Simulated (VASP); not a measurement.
Input of a VASP 6.6.1 run:

Contents of POSCAR:

```
NaH
1.0
   -0.1797773728      2.3970316378      2.5648238524
    2.3970316378     -0.1797773728      2.5648238524
    2.2172542650      2.2172542650      0.0000000000
Na H
1 1
Direct
    0.0000000000      0.0000000000      0.0000000000
    0.5000000000      0.5000000000      0.5000000000
```

File INCAR.step1:

```
SYSTEM = NaH
PREC = Accurate
ENCUT = 520
ISMEAR = -1
SIGMA = 0.2
LREAL = .FALSE.
LASPH = .TRUE.
NELM = 100
NBANDS = 11
GGA = PE
ALGO = Normal
EDIFF = 1E-4
LWAVE = .TRUE.
LCHARG = .FALSE.
```

File INCAR.step2:

```
SYSTEM = NaH
PREC = Accurate
ENCUT = 520
EDIFF = 1E-6
ISMEAR = -1
SIGMA = 0.2
LREAL = .FALSE.
LASPH = .TRUE.
NELM = 100
ALGO = Normal
ISIF = 2
LWAVE = .FALSE.
LCHARG = .FALSE.
METAGGA = R2SCAN
LMIXTAU = .TRUE.
NBANDS = 11
ISTART = 1
```

KPOINTS

```
regular mesh
0
G
  8 8 8
  0 0 0
```

Potentials or basis: VASP PAW PBE potentials, release 64 (Na_pv, H).

The run is started by

```console
$ cat potpaw_PBE.64/Na_pv/POTCAR potpaw_PBE.64/H/POTCAR > POTCAR
$ cp INCAR.step1 INCAR
$ mpirun -np 1 vasp_std > vasp.out
$ cp INCAR.step2 INCAR
$ mpirun -np 1 vasp_std > vasp.out
```

Estimate the pressure.

-1.4 GPa.

Estimate the band gap on the k mesh.

3.70 eV (least direct gap 4.97 eV).

Stress tensor (GPa, compression positive):
```
-0.60  3.89  0.00
 3.89 -0.60  0.00
 0.00  0.00 -3.07
```

Caveat: the cell differs from its parent crystal (engineering shear strain xy -0.1500, normal strain along z +0.0700); the PAW data sets were made with another functional, which shifts forces and pressure a little. A k mesh can miss the band edges.

Time and hardware: the r2SCAN single point behind this (2 atoms in its input) took 96 s on one MPI rank of AMD EPYC 7R13 (Zen 3). The host was shared with other jobs, which can slow a run.
